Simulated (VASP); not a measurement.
# ZrTa (Pm-3m) in VASP: notebook

ZrTa is run at these levels: PBE; tasks: single point, relaxation of cell and atoms.

All numbers are computed with VASP 6.6.1; they aren't measurements. Logs are shortened: lines on timing, memory, paths and dates and some standing lists are left out, and cuts for length are marked.

## 1. The cell of the first run

The structure is cubic, space group Pm-3m (No. 221). The conventional cell has a = 3.441 Å, b = 3.441 Å, c = 3.441 Å, α = 90.00°, β = 90.00°, γ = 90.00°. Zr (site symmetry m-3m) has 8 Ta at 2.98 Å and 6 Zr at 3.44 Å within 3.9 Å. Within 3.9 Å of Ta (site symmetry m-3m) lie 8 Zr at 2.98 Å and 6 Ta at 3.44 Å.

## 2. Single point, PBE

INCAR reads:

```
SYSTEM = ZrTa
PREC = Accurate
ENCUT = 520
EDIFF = 1E-6
ISMEAR = 0
SIGMA = 0.1
LREAL = .FALSE.
LASPH = .TRUE.
NELM = 80
ALGO = Normal
ISIF = 2
LWAVE = .FALSE.
LCHARG = .FALSE.
GGA = PE
NBANDS = 18
```

KPOINTS reads:

```
Automatic mesh
0
G
  16 16 16
  0 0 0
```

POSCAR reads:

```
ZrTa
1.0
    3.4407275342      0.0000000000      0.0000000000
    0.0000000000      3.4407275342      0.0000000000
    0.0000000000      0.0000000000      3.4407275342
Zr Ta
1 1
Direct
    0.0000000000      0.0000000000      0.0000000000
    0.5000000000      0.5000000000      0.5000000000
```

Potentials or basis: VASP PAW PBE potentials, release 64 (Zr_sv, Ta_pv).

Command:

```sh
$ cat potpaw_PBE.64/Zr_sv/POTCAR potpaw_PBE.64/Ta_pv/POTCAR > POTCAR
$ mpirun -np 1 vasp_std > vasp.out
```

OUTCAR:

```text
SYSTEM = ZrTa
   PREC = Accurate
   ENCUT = 520
   EDIFF = 1E-6
   ISMEAR = 0
   LREAL = .FALSE.
   LASPH = .TRUE.
   NELM = 80
   ISIF = 2
   GGA = PE

 ion  position               nearest neighbor table
   1  0.000  0.000  0.000-   2 2.98   2 2.98   2 2.98   2 2.98   2 2.98   2 2.98   2 2.98   2 2.98

   2  0.500  0.500  0.500-   1 2.98   1 2.98   1 2.98   1 2.98   1 2.98   1 2.98   1 2.98   1 2.98

  LATTYP: Found a simple cubic cell.
 ALAT       =     3.4407275342

  Lattice vectors:

 A1 = (   3.4407275342,   0.0000000000,   0.0000000000)
 A2 = (   0.0000000000,   3.4407275342,   0.0000000000)
 A3 = (   0.0000000000,   0.0000000000,   3.4407275342)

Analysis of symmetry for initial positions (statically):
=====================================================================
 Subroutine PRICEL returns:
 Original cell was already a primitive cell.

 Routine SETGRP: Setting up the symmetry group for a
 simple cubic supercell.

 Subroutine GETGRP returns: Found 48 space group operations
 (whereof 48 operations were pure point group operations)
 out of a pool of 48 trial point group operations.

The static configuration has the point symmetry O_h .

Analysis of symmetry for dynamics (positions and initial velocities):
=====================================================================
 Subroutine PRICEL returns:
 Original cell was already a primitive cell.

 Routine SETGRP: Setting up the symmetry group for a
 simple cubic supercell.

 Subroutine GETGRP returns: Found 48 space group operations
 (whereof 48 operations were pure point group operations)
 out of a pool of 48 trial point group operations.

The dynamic configuration has the point symmetry O_h .

 Subroutine INISYM returns: Found 48 space group operations
 (whereof 48 operations are pure point group operations),
 and found     1 'primitive' translations

----------------------------------------------------------------------------------------

                                     Primitive cell

  volume of cell :      40.7334

  direct lattice vectors                    reciprocal lattice vectors
     3.440727534  0.000000000  0.000000000     0.290636207  0.000000000  0.000000000
     0.000000000  3.440727534  0.000000000     0.000000000  0.290636207  0.000000000
     0.000000000  0.000000000  3.440727534     0.000000000  0.000000000  0.290636207

  length of vectors
     3.440727534  3.440727534  3.440727534     0.290636207  0.290636207  0.290636207

  position of ions in fractional coordinates (direct lattice)
     0.000000000  0.000000000  0.000000000
     0.500000000  0.500000000  0.500000000

  ion indices of the primitive-cell ions
   primitive index   ion index
                 1           1
                 2           2

----------------------------------------------------------------------------------------

 KPOINTS: Automatic mesh

Automatic generation of k-mesh.
 Grid dimensions read from file:
 generate k-points for:   16   16   16

 Generating k-lattice:

  Cartesian coordinates                     Fractional coordinates (reciprocal lattice)
     0.018164763  0.000000000  0.000000000     0.062500000  0.000000000  0.000000000
     0.000000000  0.018164763  0.000000000     0.000000000  0.062500000  0.000000000
     0.000000000  0.000000000  0.018164763     0.000000000  0.000000000  0.062500000

  Length of vectors
     0.018164763  0.018164763  0.018164763

  Shift w.r.t. Gamma in fractional coordinates (k-lattice)
     0.000000000  0.000000000  0.000000000

 Subroutine IBZKPT returns following result:
 ===========================================

 Found    165 irreducible k-points:

 Following reciprocal coordinates:
            Coordinates               Weight
  0.000000  0.000000  0.000000      1.000000
  0.062500  0.000000  0.000000      6.000000
  0.125000  0.000000  0.000000      6.000000
  0.187500  0.000000  0.000000      6.000000
  0.250000  0.000000  0.000000      6.000000
  0.312500  0.000000  0.000000      6.000000
[... 16 lines left out ...]
  0.437500  0.125000  0.000000     24.000000
  0.500000  0.125000  0.000000     12.000000
 [... further k-points ...]
   k-points           NKPTS =    165   k-points in BZ     NKDIM =    165   number of bands    NBANDS=     18
   number of dos      NEDOS =    301   number of ions     NIONS =      2
   total plane-waves  NPLWV =  21952
   dimension x,y,z NGX =    28 NGY =   28 NGZ =   28
   dimension x,y,z NGXF=    56 NGYF=   56 NGZF=   56
   ions per type =               1   1
   NGX,Y,Z   is equivalent  to a cutoff of  13.53, 13.53, 13.53 a.u.
   NGXF,Y,Z  is equivalent  to a cutoff of  27.06, 27.06, 27.06 a.u.
 SYSTEM =  ZrTa
   PREC   = accura    normal or accurate (medium, high low for compatibility)
   ISTART =      0    job   : 0-new  1-cont  2-samecut
   ICHARG =      2    charge: 1-file 2-atom 10-const
   ISPIN  =      1    spin polarized calculation?
   LNONCOLLINEAR =      F non collinear calculations
   LSORBIT =      F    spin-orbit coupling
   LASPH  =      T    aspherical Exc in radial PAW
   ENCUT  =  520.0 eV  38.22 Ry    6.18 a.u.   6.40  6.40  6.40*2*pi/ulx,y,z
   NELM   =     80;   NELMIN=  2; NELMDL= -5     # of ELM steps
   EDIFF  = 0.1E-05   stopping-criterion for ELM
   LREAL  =      F    real-space projection
   EDIFFG = 0.1E-04   stopping-criterion for IOM
   NSW    =      0    number of steps for IOM
   IBRION =     -1    ionic relax: 0-MD 1-quasi-New 2-CG
   NFREE  =      0    steps in history (QN), initial steepest desc. (CG)
   ISIF   =      2    stress and relaxation
   ISYM   =      2    0-nonsym 1-usesym 2-fastsym
   POTIM  = 0.5000    time-step for ionic-motion
   TEBEG  =    0.0;   TEEND  =   0.0 temperature during run
   PSTRESS=    0.0 pullay stress
   NELECT =      23.0000    total number of electrons
   NUPDOWN=      -1.0000    fix difference up-down
   EMIN   =  10.00;   EMAX   =-10.00  energy-range for DOS
   EFERMI =   0.00;   METHOD = LEGACY
   ISMEAR =     0;   SIGMA  =   0.10  broadening in eV -4-tet -1-fermi 0-gaus
   EFERMI_NEDOS =   21; number of points for ismear=-14 and -15
   IALGO  =     38    algorithm
   IMIX   =      4    mixing-type and parameters
     AMIX     =   0.40;   BMIX     =  1.00
     AMIX_MAG =   1.60;   BMIX_MAG =  1.00
  volume/ion in A,a.u.               =      20.37       137.44
  Fermi-wavevector in a.u.,A,eV,Ry     =   1.353112  2.557011 24.911081  1.830913
  Thomas-Fermi vector in A             =   2.480395
   LORBIT       =      0    0 simple, 1 ext, 2 COOP (PROOUT), +10 PAW based schemes
   GGA     = PE    functional components
   LHFCALC =     F    Hartree Fock is set to
   AEXX    =    0.0000 exact exchange contribution
   IVDW    =     0    specifies the selected vdW correction
   LEPSILON=     F    determine dielectric tensor
   LRPA    =     F    only Hartree local field effects (RPA)
 non-spin polarized calculation
 Gauss-broadening in eV      SIGMA  =   0.10
  energy-cutoff  :      520.00
  volume of cell :       40.73
 maximum number of plane-waves:      1116
 NGX is ok and might be reduce to    28

 number of electron      23.0000003 magnetization

 Free energy of the ion-electron system (eV)
  ---------------------------------------------------
  ext. energy  EPLUGINS =         0.00000000
  ---------------------------------------------------
  free energy    TOTEN  =       -19.94383909 eV

  energy without entropy =      -19.92163837  energy(sigma->0) =      -19.93273873

 E-fermi :   7.3859     XC(G=0): -11.8473

 val. band max:        7.3762442406   @ k =   0.3125   0.2500   0.0625
 cond. band min:       7.3870496746   @ k =   0.4375   0.1875   0.0000
 fundamental gap:      0.0108054340
 Fermi energy:         7.3859176026

 k-point     1 :       0.0000    0.0000    0.0000
  band No.  band energies     occupation
      1     -40.4967      2.00000
      2     -26.5160      2.00000
      3     -26.5160      2.00000
      4     -26.5160      2.00000
      5     -18.4430      2.00000
      6     -18.4430      2.00000
[... 10 lines left out ...]
     17      13.6834      0.00000
     18      13.6834      0.00000

 k-point     2 :       0.0625    0.0000    0.0000
  band No.  band energies     occupation
      1     -40.4960      2.00000
      2     -26.5204      2.00000
      3     -26.5152      2.00000
      4     -26.5152      2.00000
      5     -18.4562      2.00000
      6     -18.4432      2.00000
[... 10 lines left out ...]
     17      13.2008      0.00000
     18      13.6055      0.00000

 k-point     3 :       0.1250    0.0000    0.0000
  band No.  band energies     occupation
      1     -40.4940      2.00000
      2     -26.5329      2.00000
      3     -26.5129      2.00000
      4     -26.5129      2.00000
      5     -18.4933      2.00000
      6     -18.4438      2.00000
[... 10 lines left out ...]
     17      12.3796      0.00000
     18      13.3819      0.00000

 k-point     4 :       0.1875    0.0000    0.0000
  band No.  band energies     occupation
      1     -40.4910      2.00000
      2     -26.5516      2.00000
      3     -26.5096      2.00000
      4     -26.5096      2.00000
      5     -18.5485      2.00000
      6     -18.4447      2.00000
[... 375 lines left out ...]
      4     -26.4962      2.00000
      5     -18.7171      2.00000
      6     -18.4831      2.00000
[... 10 lines left out ...]
     17      11.8927      0.00000
     18      12.4960      0.00000

 k-point    23 :       0.4375    0.1250    0.0000
  band No.  band energies     occupation
      1     -40.4756      2.00000
      2     -26.6284      2.00000
      3     -26.5184      2.00000
      4     -26.4941      2.00000
      5     -18.7501      2.00000
      6     -18.4824      2.00000
[... 10 lines left out ...]
     17      11.7300      0.00000
     18      12.0171      0.00000

 k-point    24 :       0.5000    0.1250    0.0000
  band No.  band energies     occupation
      1     -40.4748      2.00000
      2     -26.6329      2.00000
      3     -26.5179      2.00000
      4     -26.4933      2.00000
      5     -18.7617      2.00000
      6     -18.4822      2.00000
[... 10 lines left out ...]
     17      11.6435      0.00000
     18      11.7211      0.00000

 [... further k-points ...]

------------------------ aborting loop because EDIFF is reached ----------------------------------------

  FORCE on cell =-STRESS in cart. coord.  units (eV):
  Direction    XX          YY          ZZ          XY          YZ          ZX
  --------------------------------------------------------------------------------------
  -------------------------------------------------------------------------------------
  Total       -0.0014384     -0.0014384     -0.0014384     -0.0000000      0.0000000     -0.0000000
  in kB       -0.0565763     -0.0565763     -0.0565763     -0.0000000      0.0000000     -0.0000000
  external PRESSURE =      -0.0565763 kB  Pullay stress =       0.0000000 kB

 VOLUME and BASIS-vectors are now :
 -----------------------------------------------------------------------------
  energy-cutoff  :      520.00
  volume of cell :       40.73
      direct lattice vectors                 reciprocal lattice vectors
     3.440727534  0.000000000  0.000000000     0.290636207  0.000000000  0.000000000
     0.000000000  3.440727534  0.000000000     0.000000000  0.290636207  0.000000000
     0.000000000  0.000000000  3.440727534     0.000000000  0.000000000  0.290636207

 POSITION                                       TOTAL-FORCE (eV/Angst)
 -----------------------------------------------------------------------------------
      0.00000      0.00000      0.00000         0.000000      0.000000      0.000000
      1.72036      1.72036      1.72036         0.000000      0.000000      0.000000
 -----------------------------------------------------------------------------------
    total drift:                                0.000000      0.000000      0.000000

  FREE ENERGIE OF THE ION-ELECTRON SYSTEM (eV)
  ---------------------------------------------------
  free  energy   TOTEN  =       -19.9438390928 eV

  energy  without entropy=      -19.9216383686  energy(sigma->0) =      -19.93273873
```

Wall time 42 s (1 thread of Intel Xeon 6975P-C (Granite Rapids), shared host); peak memory 0.25 GiB.

Results:

```yaml
Free_energy: -19.9438 eV
Pressure: 0.0 GPa
Band_gap_on_the_k_mesh: zero (an odd number of electrons rules out a gap without spin polarisation)
```

Caveat: spin-orbit coupling is left out, which moves the levels of the heavy elements.

## 3. Relaxation of cell and atoms, PBE

INCAR reads:

```
SYSTEM = ZrTa
PREC = Accurate
ENCUT = 600
EDIFF = 1E-6
ISMEAR = 0
SIGMA = 0.1
LREAL = .FALSE.
LASPH = .TRUE.
NELM = 100
ALGO = Fast
ISIF = 3
LWAVE = .FALSE.
LCHARG = .FALSE.
GGA = PE
IBRION = 2
NSW = 100
EDIFFG = -0.01
```

KPOINTS reads:

```
regular mesh
0
G
  16 16 16
  0 0 0
```

POSCAR is that of step 2.

Potentials or basis: VASP PAW PBE potentials, release 64 (Zr_sv, Ta_pv).

Command:

```sh
$ cat potpaw_PBE.64/Zr_sv/POTCAR potpaw_PBE.64/Ta_pv/POTCAR > POTCAR
$ mpirun -np 1 vasp_std > vasp.out
```

Run time: 60 s. Hardware: 1 thread of Intel Xeon 6975P-C (Granite Rapids), shared host; peak memory 0.26 GiB.

The run converged. Its results:

```yaml
Free_energy: -19.9440 eV
Pressure_after_relaxing: 0.0 GPa
Band_gap_on_the_k_mesh: zero (an odd number of electrons rules out a gap without spin polarisation)
```

Final structure:
```cif
data_structure
_symmetry_space_group_name_H-M 'P 1'
_symmetry_Int_Tables_number 1
_cell_length_a 3.4407
_cell_length_b 3.4407
_cell_length_c 3.4407
_cell_angle_alpha 90.000
_cell_angle_beta 90.000
_cell_angle_gamma 90.000
_cell_volume 40.73
loop_
_atom_site_label
_atom_site_type_symbol
_atom_site_fract_x
_atom_site_fract_y
_atom_site_fract_z
_atom_site_occupancy
Zr1 Zr 0.00000 0.00000 0.00000 1
Ta1 Ta 0.50000 0.50000 0.50000 1
```

Levels at points of the mesh, in eV from the Fermi level:
| k point | band 9 | band 10 | band 11 | band 12 | band 13 | band 14 |
| --- | --- | --- | --- | --- | --- | --- |
| (0.00, 0.00, 0.00) | -3.13 | -3.13 | 0.93 | 0.93 | 0.93 | 3.86 |
| (0.50, 0.00, 0.00) | -2.52 | -0.91 | -0.18 | 1.11 | 1.11 | 1.71 |
| (0.50, 0.50, 0.00) | -3.17 | -1.07 | -1.07 | 1.67 | 1.67 | 3.37 |
| (0.50, 0.50, 0.50) | -0.87 | -0.87 | -0.78 | -0.78 | -0.78 | 4.23 |

Caveat: the relaxation stopped at its first step, so nothing moved; spin-orbit coupling is left out, which moves the levels of the heavy elements.
